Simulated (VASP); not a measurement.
**BaS: vibrations by perturbation theory with PBEsol**

Crystal: BaS.

```
CELL_PARAMETERS angstrom
0.00000 3.16699 3.16699
3.16699 0.00000 3.16699
3.16699 3.16699 0.00000
ATOMIC_POSITIONS crystal
Ba 0.00000 0.00000 0.00000
S 0.50000 0.50000 0.50000
```

- Program: VASP 6.6.1
- Task: vibrations by perturbation theory
- Functional: PBEsol
- Potentials or basis: VASP PAW PBE potentials, release 64 (Ba_sv, S)
- Cutoff: 500 eV
- k mesh: 6 × 6 × 6
- Occupations: gaussian, width 0.01 eV
- Spin: no spin polarisation
- Dipole correction: no
- Further INCAR settings: ALGO = Normal; EDIFF = 1e-08; NBANDS = 15; IBRION = 8; NSW = 1

* Electronic dielectric tensor (diagonal): 5.16
* Born charges (mean of the diagonal): Ba +2.64; S -2.64 e
* Highest phonon frequency at Γ, LO-TO splitting left out: 151 cm⁻¹

Phonon frequencies in cm⁻¹ (negative: imaginary):
```tsv
q point	frequencies
(0.000, 0.000, 0.000)	0 0 0 151 151 151
```

Electronic dielectric tensor:
```
5.16 0.00 0.00
0.00 5.16 0.00
0.00 0.00 5.16
```

Born effective charge tensors (e):
atom 1, Ba
```
2.64 0.00 0.00
0.00 2.64 0.00
0.00 0.00 2.64
```
atom 2, S
```
-2.64  0.00  0.00
 0.00 -2.64  0.00
 0.00  0.00 -2.64
```

It took 3.4 min on 1 thread of Intel(R) Xeon(R) Platinum 8488C (Sapphire Rapids), with other jobs on the host, peak memory 0.28 GiB.
